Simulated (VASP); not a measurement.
Crystal: TiH.

```
Ti H
1.0
     2.25029    0.00000    0.00000
    -1.12515    1.94881    0.00000
     0.00000    0.00000    5.45894
Ti H
1 1
Cartesian
  0.0000 0.0000 2.3683
  0.0000 0.0000 4.6126
```

The cell was generated, and may not be a known phase.

* Program: VASP 6.6.1
* Task: relaxation of cell and atoms
* Functional: PBE
* Potentials or basis: VASP PAW PBE potentials, release 64 (Ti_sv, H)
* Cutoff: 500 eV
* k mesh: 12 × 12 × 4
* Occupations: gaussian, width 0.1 eV
* Spin: no spin polarisation

At the start: pressure 23.8 GPa; volume 11.97 Å³/atom.

How do energy, volume and symmetry change on relaxing?

Over 27 steps the energy falls by 1483.3 meV/atom and the volume is 12.48 Å³/atom (+4.3 %); space group P6mm (No. 183, to 0.1 Å) before, P6/mmm (No. 191, to 0.1 Å).

Step by step:
| step | energy change (eV) | largest force (eV/Å) | pressure (GPa) | volume (Å³) |
| --- | --- | --- | --- | --- |
| 1 | 0.0000 | 0.6422 | 23.77 | 23.94 |
| 2 | -1.5024 | 0.8126 | -1.27 | 30.17 |
| 3 | -1.8491 | 0.5916 | -6.30 | 33.97 |
| 4 | -1.8908 | 0.3754 | -7.46 | 35.40 |
| 5 | -2.0586 | 1.9270 | -2.51 | 31.90 |
| 6 | -2.0658 | 1.4350 | -3.59 | 32.44 |
| 7 | -2.3436 | 2.0725 | -2.13 | 28.83 |
| 8 | -1.9816 | 0.5931 | 41.84 | 19.13 |
| 9 | -2.2953 | 3.8702 | 4.42 | 26.28 |
| 10 | -2.4871 | 4.2551 | 14.46 | 22.59 |
| 11 | -2.3780 | 3.7665 | 25.13 | 20.85 |
| 12 | -2.4645 | 4.2018 | 18.02 | 21.92 |
| 13 | -2.5076 | 3.7058 | 19.15 | 21.61 |
| 14 | -2.5385 | 2.3565 | 22.95 | 20.90 |
| 15 | -2.5408 | 2.6260 | 22.14 | 21.02 |
| 16 | -2.5846 | 2.4615 | 20.69 | 21.18 |
| 17 | -2.6983 | 2.0091 | 16.66 | 21.67 |
| 18 | -2.8543 | 1.2729 | 9.87 | 22.64 |
| 19 | -2.9497 | 0.3401 | 0.31 | 24.66 |
| 20 | -2.9505 | 0.3933 | 0.93 | 24.49 |
| 21 | -2.9504 | 0.4168 | 1.20 | 24.42 |
| 22 | -2.9541 | 0.3581 | 1.23 | 24.43 |
| 23 | -2.9620 | 0.1721 | 1.23 | 24.49 |
| 24 | -2.9621 | 0.2500 | 1.50 | 24.59 |
| 25 | -2.9648 | 0.0268 | 1.33 | 24.54 |
| 26 | -2.9656 | 0.0221 | 1.01 | 24.65 |
| 27 | -2.9667 | 0.0083 | 0.07 | 24.97 |

Final structure:
```
Ti H
1.0
     2.86336    0.00000    0.00000
    -1.43168    2.47974    0.00000
     0.00000    0.00000    3.51639
Ti H
1 1
Direct
  0.00000 0.00000 0.38932
  0.00000 0.00000 0.88949
```

Caveat: a cell axis changed by over 15 % at a fixed basis, so the end point is rough; an odd number of electrons without spin polarisation forces a metal; a magnetic or distorted state may lie lower.

Run time: the PBE cell relaxation behind this (2 atoms in its input) took 3.4 min (wall time) on one MPI rank of Intel Xeon 8481C. Launch command: `mpirun -np 1 vasp_std > vasp.out`. The host was shared with other jobs, which can slow a run.
